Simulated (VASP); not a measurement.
# Os (P6_3/mmc) in VASP: single point with PBE

Aim: the single point of Os with PBE.

Everything below comes from runs of VASP 6.6.1. Logs are shortened: lines on timing, memory, paths and dates and some standing lists are left out, and cuts for length are marked.

## 1. The cell of the first run

The structure is hexagonal, space group P6_3/mmc (No. 194). The conventional cell has a = 2.755 Å, b = 2.755 Å, c = 4.347 Å, α = 90.00°, β = 90.00°, γ = 120.00°. Os (site symmetry -6m2) has 12 Os at 2.69 to 2.76 Å within 3.6 Å.

## 2. Single point, PBE, non-collinear spin, zero start, spin-orbit coupling (14.29 Å³/atom)

Contents of INCAR:

```
SYSTEM = Os
ALGO = Normal ; EDIFF = 1E-6
ENCUT = 520 ; GGA = PE
GGA_COMPAT = .False. ; ISIF = 2
ISMEAR = 0 ; LASPH = .True.
LCHARG = .False. ; LMAXMIX = 4
LORBIT = 11 ; LORBMOM = .True.
LREAL = .False. ; LSORBIT = .True.
LWAVE = .False. ; MAGMOM = 0 0 0 0 0 0
NBANDS = 28 ; NELM = 150
PREC = Accurate ; SIGMA = 0.05
```

Contents of KPOINTS:

```
k-points
0
Gamma
  18 18 10
  0 0 0
```

Contents of POSCAR:

```
Os
1.0
    2.7551617462      0.0000000000      0.0000000000
   -1.3775808731      2.3860400637      0.0000000000
    0.0000000000      0.0000000000      4.3468759578
Os
2
Direct
    0.3333333333      0.6666666667      0.7500000000
    0.6666666667      0.3333333333      0.2500000000
```

Potentials or basis: VASP PAW PBE potentials, release 64 (Os).

Started as:

```bash
$ cat potpaw_PBE.64/Os/POTCAR > POTCAR
$ mpirun -np 1 vasp_ncl > vasp.out
```

OUTCAR:

```text
SYSTEM = Os
   EDIFF = 1E-6
   ENCUT = 520
   GGA = PE
   ISIF = 2
   ISMEAR = 0
   LASPH = .True.
   LORBIT = 11
   LREAL = .False.
   LSORBIT = .True.
   NELM = 150
   PREC = Accurate

 ion  position               nearest neighbor table
   1  0.333  0.667  0.750-   2 2.69   2 2.69   2 2.69   2 2.69   2 2.69   2 2.69
   2  0.667  0.333  0.250-   1 2.69   1 2.69   1 2.69   1 2.69   1 2.69   1 2.69

  LATTYP: Found a hexagonal cell.
 ALAT       =     2.7551617462
 C/A-ratio  =     1.5777207867

  Lattice vectors:

 A1 = (   2.7551617462,   0.0000000000,   0.0000000000)
 A2 = (  -1.3775808731,   2.3860400637,   0.0000000000)
 A3 = (   0.0000000000,   0.0000000000,   4.3468759578)

Analysis of symmetry for initial positions (statically):
=====================================================================
 Subroutine PRICEL returns:
 Original cell was already a primitive cell.

 Routine SETGRP: Setting up the symmetry group for a
 hexagonal supercell.

 Subroutine GETGRP returns: Found 24 space group operations
 (whereof 12 operations were pure point group operations)
 out of a pool of 24 trial point group operations.

The static configuration has the point symmetry D_3d.
 The point group associated with its full space group is D_6h.

Analysis of symmetry for dynamics (positions and initial velocities):
=====================================================================
 Subroutine PRICEL returns:
 Original cell was already a primitive cell.

 Routine SETGRP: Setting up the symmetry group for a
 hexagonal supercell.

 Subroutine GETGRP returns: Found 24 space group operations
 (whereof 12 operations were pure point group operations)
 out of a pool of 24 trial point group operations.

The dynamic configuration has the point symmetry D_3d.
 The point group associated with its full space group is D_6h.

Analysis of structural, dynamic, and magnetic symmetry:
=====================================================================
 Subroutine PRICEL returns:
 Original cell was already a primitive cell.

 Routine SETGRP: Setting up the symmetry group for a
 hexagonal supercell.

 Subroutine GETGRP returns: Found 24 space group operations
 (whereof 12 operations were pure point group operations)
 out of a pool of 24 trial point group operations.

The overall configuration has the point symmetry D_3d.
 The point group associated with its full space group is D_6h.

 Subroutine INISYM returns: Found 24 space group operations
 (whereof 12 operations are pure point group operations),
 and found     1 'primitive' translations

----------------------------------------------------------------------------------------

[... 923 lines left out ...]

  FREE ENERGIE OF THE ION-ELECTRON SYSTEM (eV)
  ---------------------------------------------------
  free  energy   TOTEN  =       -23.1538672726 eV

  energy  without entropy=      -23.1516051802  energy(sigma->0) =      -23.15273623

 orbital moment (x)

 # of ion     p       d       tot
 ----------------------------------------
  1        -0.000  -0.000  -0.000
  2         0.000  -0.000  -0.000
 ----------------------------------------
           -0.000  -0.000  -0.000

 orbital moment (y)

 # of ion     p       d       tot
 ----------------------------------------
  1         0.000  -0.000  -0.000
  2         0.000   0.000   0.000
 ----------------------------------------
            0.000  -0.000  -0.000

 orbital moment (z)

 # of ion     p       d       tot
 ----------------------------------------
  1         0.000   0.000   0.000
  2         0.000   0.000   0.000
 ----------------------------------------
            0.000   0.000   0.000

 Spin-Orbit-Coupling matrix elements

 Ion:    1  E_soc:     -0.6640663
 l=   1
     0.0000000    -0.0437927    -0.0424967
    -0.0437927     0.0000000    -0.0437927
    -0.0424967    -0.0437927     0.0000000
 l=   2
     0.0000000    -0.0138352     0.0000000    -0.0138352    -0.0552825
    -0.0138352     0.0000000    -0.0389537    -0.0134204    -0.0138352
     0.0000000    -0.0389537     0.0000000    -0.0389537     0.0000000
    -0.0138352    -0.0134204    -0.0389537     0.0000000    -0.0138352
    -0.0552825    -0.0138352     0.0000000    -0.0138352     0.0000000
 l=   3
     0.0000000     0.0000000     0.0000000     0.0000000     0.0000000     0.0000000     0.0000000
     0.0000000     0.0000000     0.0000000     0.0000000     0.0000000     0.0000000     0.0000000
     0.0000000     0.0000000     0.0000000     0.0000000     0.0000000     0.0000000     0.0000000
     0.0000000     0.0000000     0.0000000     0.0000000     0.0000000     0.0000000     0.0000000
     0.0000000     0.0000000     0.0000000     0.0000000     0.0000000     0.0000000     0.0000000
     0.0000000     0.0000000     0.0000000     0.0000000     0.0000000     0.0000000     0.0000000
     0.0000000     0.0000000     0.0000000     0.0000000     0.0000000     0.0000000     0.0000000

 Ion:    2  E_soc:     -0.6640663
 l=   1
     0.0000000    -0.0437927    -0.0424967
    -0.0437927     0.0000000    -0.0437927
    -0.0424967    -0.0437927     0.0000000
 l=   2
     0.0000000    -0.0138352     0.0000000    -0.0138352    -0.0552825
    -0.0138352     0.0000000    -0.0389537    -0.0134204    -0.0138352
     0.0000000    -0.0389537     0.0000000    -0.0389537     0.0000000
    -0.0138352    -0.0134204    -0.0389537     0.0000000    -0.0138352
    -0.0552825    -0.0138352     0.0000000    -0.0138352     0.0000000
 l=   3
     0.0000000     0.0000000     0.0000000     0.0000000     0.0000000     0.0000000     0.0000000
     0.0000000     0.0000000     0.0000000     0.0000000     0.0000000     0.0000000     0.0000000
     0.0000000     0.0000000     0.0000000     0.0000000     0.0000000     0.0000000     0.0000000
     0.0000000     0.0000000     0.0000000     0.0000000     0.0000000     0.0000000     0.0000000
     0.0000000     0.0000000     0.0000000     0.0000000     0.0000000     0.0000000     0.0000000
     0.0000000     0.0000000     0.0000000     0.0000000     0.0000000     0.0000000     0.0000000
     0.0000000     0.0000000     0.0000000     0.0000000     0.0000000     0.0000000     0.0000000

 total charge

# of ion       s       p       d       tot
------------------------------------------
    1        0.652   0.776   5.978   7.406
    2        0.652   0.776   5.978   7.406
--------------------------------------------------
tot          1.304   1.552  11.956  14.812

 magnetization (x)

# of ion       s       p       d       tot
------------------------------------------
    1        0.000  -0.000   0.000  -0.000
    2       -0.000   0.000   0.000  -0.000
--------------------------------------------------
tot         -0.000   0.000   0.000  -0.000

 magnetization (y)

# of ion       s       p       d       tot
------------------------------------------
    1        0.000   0.000   0.000   0.000
    2        0.000   0.000   0.000   0.000
--------------------------------------------------
tot          0.000   0.000   0.000   0.000

 magnetization (z)

# of ion       s       p       d       tot
------------------------------------------
    1        0.000   0.000   0.000   0.000
    2        0.000   0.000   0.000   0.000
--------------------------------------------------
tot          0.000   0.000   0.000   0.000
```

It took 5.3 min on 1 thread of Intel Xeon 8481C, shared host; peak memory 0.37 GiB.

What came out:

```
Free energy                                           : -23.1539 eV
Pressure                                              : -0.1 GPa
Net moment                                            : 0.00 μB per cell
Valence electrons inside the program's atomic spheres : Os 7.41
```

Moments on the atoms (μB; x, y, z):
```
Os  0.00 0.00 0.00
Os  0.00 0.00 0.00
```
